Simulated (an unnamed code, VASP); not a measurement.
SrLi3 in VASP and in the unnamed code

```xyz
4
Lattice="2.7144 0.0000 0.0000 0.0000 4.5649 0.0000 0.0000 0.0000 5.5350" Properties=species:S:1:pos:R:3 pbc="T T T"
Li    0.0000    0.0000    1.4161
Li    0.0000    0.0000    4.1188
Li    0.0000    2.2824    0.0000
Sr    1.3572    2.2824    2.7675
```

Alike in both runs: task relaxation of cell and atoms; functional PBE; k mesh 6 × 4 × 4; occupations gaussian, width 0.1 eV; no spin polarisation.

```csv
,VASP,unnamed code
version,VASP 6.6.1,unnamed code
potentials or method,"VASP PAW PBE potentials, release 64 (Li_sv, Sr_sv), cutoff 600 eV","scalar-relativistic, plane waves, PAW"
valence electrons in the cell,19,19
```

|  | VASP | unnamed code | unnamed code less VASP |
| --- | --- | --- | --- |
| gap on the k mesh at the Fermi level, each at its own relaxed structure (eV) | none | none | - |
| relaxed volume (Å³/atom) | 28.25 | 32.06 | +3.813 |
| relaxed cell length with the largest relative difference (Å) | 3.438 | 3.786 | +0.3479 |

A gap of «none» marks a metal or a gap that the smearing closes. One of these differences is far larger than is usual between the two programs; its cause wasn't traced.

The k mesh is coarse, so the values compare programs but aren't converged. Noted on VASP's run: the cutoff is short for stress, so the pressure is rough; the volume moved by over 15 %.

Run times:

|  | VASP | unnamed code |
| --- | --- | --- |
| wall time | not given | 39 s |
| run on | 1 core | 1 thread |
| processor | Intel Xeon Platinum 8259CL (Skylake/Cascade Lake) | Arm Neoverse V1 |
| launch command | `mpirun -np 1 vasp_std > vasp.out` | `dft run input.yaml --threads 1 --pin off --max-ram 2560MiB --backend cpu --events-out ev --progress --plain --runs-dir out` |

Each run was timed once on a shared host, so it is rough. The unnamed code's time covers its whole relaxation, of 13 steps. The unnamed code was a development build.
